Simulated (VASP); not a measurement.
Input of a VASP 6.6.1 run:

The input INCAR:

```
PREC = Accurate
ENCUT = 500
EDIFF = 1E-6
ISMEAR = 0
SIGMA = 0.15
LREAL = False
LASPH = True
NELM = 120
ALGO = Normal
ISIF = 2
LWAVE = False
LCHARG = False
GGA = PE
NBANDS = 34
GGA_COMPAT = False
```

The input KPOINTS:

```
Automatic mesh
0
Gamma
  2 2 2
```

Contents of POSCAR:

```
TeSe3
1.0
    5.9522077486      0.0000000026      0.0000000000
   -2.9761038765      5.1547631176      0.0000000000
    0.0000000000      0.0000000000      6.0437148814
Te Se
2 6
Direct
    0.6666666667      0.3333333333      0.2500000000
    0.3333333333      0.6666666667      0.7500000000
    0.3333420328      0.1666710164      0.7500000000
    0.8333289836      0.1666710164      0.7500000000
    0.8333289836      0.6666579672      0.7500000000
    0.6666579672      0.8333289836      0.2500000000
    0.1666710164      0.8333289836      0.2500000000
    0.1666710164      0.3333420328      0.2500000000
```

Potentials or basis: VASP PAW PBE potentials, release 64 (Te, Se).

Run with:

```console
$ cat potpaw_PBE.64/Te/POTCAR potpaw_PBE.64/Se/POTCAR > POTCAR
$ mpirun -np 1 vasp_std > vasp.out
```

Problem. What does it give for the largest force?

Solution. 0.064 eV/Å.

Problem. What does it give for the pressure?

Solution. -0.1 GPa.

Forces on the atoms (eV/Å):
```
Te   0.000  0.000  0.000
Te   0.000  0.000  0.000
Se  -0.055 -0.032  0.000
Se   0.055 -0.032  0.000
Se   0.000  0.064  0.000
Se   0.055  0.032  0.000
Se  -0.055  0.032  0.000
Se   0.000 -0.064  0.000
```

Caveat: the k points lie up to 0.61 Å⁻¹ apart, too coarse for converged energies and pressures of a metal; this functional lacks dispersion, which binds layers or chains, so the pressure and a relaxed spacing across them are unreliable.

The PBE single point behind this (8 atoms in its input) took 38 s (wall time) on one MPI rank of Intel Xeon (Emerald Rapids). The host was shared, so the time is rough.
